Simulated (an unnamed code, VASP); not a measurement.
Two plane-wave programs on Sn

```
Sn
1.0
     3.32640    0.00000    0.00000
    -1.66320    2.88074    0.00000
     0.00000    0.00000   10.99786
Sn
4
Direct
  0.00000 0.00000 0.00000
  0.00000 0.00000 0.50000
  0.33333 0.66667 0.25000
  0.66667 0.33333 0.75000
```

Alike in both runs: functional PBEsol; k mesh 11 × 11 × 3; occupations fermi-dirac, width 0.1 eV; no spin polarisation.

The unnamed code relaxed the structure, and its values are those at the end. VASP's run is a single point on that final structure, the one shown.

|  | VASP | unnamed code |
| --- | --- | --- |
| version | VASP 6.6.1 | unnamed code |
| potentials or method | VASP PAW PBE potentials, release 64 (Sn_d) | plane waves (420 eV) with PAW, scalar-relativistic |
| plane-wave cutoff (eV) | 520 | 420 |
| valence electrons in the cell | 56 | 56 |

|  | VASP | unnamed code | unnamed code less VASP |
| --- | --- | --- | --- |
| pressure (GPa) | -0.1 | 0.0 | +0.08 |

VASP's potentials were made for PBE, not for PBEsol, and the unnamed code warns of the same on its side. With one functional, cell and mesh, what is left measures potentials, basis and numerics.
